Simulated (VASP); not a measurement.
Wanted: the native input for a VASP 6.6.1 run.

* Task: single point
* Functional: PBE
* Potentials or basis: VASP PAW PBE potentials, release 64 (Sr_sv, Ca_sv, Zn, C, N)
* Cutoff: 520 eV
* k mesh: 4 × 4 × 4
* Occupations: gaussian, width 0.1 eV
* Spin: collinear spin, ferromagnetic start
* Starting moments: [0.0, 0.0, 0.0, 0.0, 1.0, 1.0, 1.0, 1.0, 1.0, 1.0, 1.0, 1.0, 1.0, 1.0, 1.0, 1.0] μB
* Dipole correction: no
* Further INCAR settings: LREAL = Auto; ALGO = Normal; EDIFF = 1e-06; NBANDS = 66

The structure of Sr2CaZnC6N6 lies in POSCAR:

```
Sr2CaZnC6N6
1.0
    0.0000000000      5.8414522052      5.8414522052
    5.8414522052      0.0000000000      5.8414522052
    5.8414522052      5.8414522052      0.0000000000
Sr Ca Zn C N
2 1 1 6 6
Direct
    0.2500000000      0.2500000000      0.2500000000
    0.7500000000      0.7500000000      0.7500000000
    0.0000000000      0.0000000000      0.0000000000
    0.5000000000      0.5000000000      0.5000000000
    0.7826802802      0.2173197198      0.2173197198
    0.2173197198      0.7826802802      0.2173197198
    0.2173197198      0.2173197198      0.7826802802
    0.2173197198      0.7826802802      0.7826802802
    0.7826802802      0.2173197198      0.7826802802
    0.7826802802      0.7826802802      0.2173197198
    0.6823318569      0.3176681431      0.3176681431
    0.3176681431      0.6823318569      0.3176681431
    0.3176681431      0.3176681431      0.6823318569
    0.3176681431      0.6823318569      0.6823318569
    0.6823318569      0.3176681431      0.6823318569
    0.6823318569      0.6823318569      0.3176681431
```

The input as run:

INCAR

```
PREC = Accurate
ENCUT = 520
EDIFF = 1E-6
ISMEAR = 0
SIGMA = 0.1
LREAL = Auto
LASPH = True
NELM = 150
ALGO = Normal
ISIF = 2
LWAVE = False
LCHARG = False
ISPIN = 2
MAGMOM = 0 0 0 0 1 1 1 1 1 1 1 1 1 1 1 1
LORBIT = 11
GGA = PE
NBANDS = 66
```

KPOINTS

```
regular mesh
0
Gamma
  4 4 4
```

Potentials or basis: VASP PAW PBE potentials, release 64 (Sr_sv, Ca_sv, Zn, C, N).

The run is started by

```sh
$ cat potpaw_PBE.64/Sr_sv/POTCAR potpaw_PBE.64/Ca_sv/POTCAR potpaw_PBE.64/Zn/POTCAR potpaw_PBE.64/C/POTCAR potpaw_PBE.64/N/POTCAR > POTCAR
$ mpirun -np 1 vasp_std > vasp.out
```

It gave:

```json
{"Pressure": "0.4 GPa", "Largest force": "0.366 eV/Å", "Net moment": "1.59 μB per cell", "Site moments": "Sr +0.09; Ca +0.01; Zn +0.00; C +0.00; N +0.03 μB", "Valence electrons inside the program's atomic spheres": "Sr 7.76; Ca 8.14; Zn 10.69; C 2.57; N 3.88"}
```

Caveat: a moment this small can come from the mesh or the smearing.

It took 36 min on 1 thread of Intel Xeon 8259CL, with other jobs on the host, peak memory 0.95 GiB.
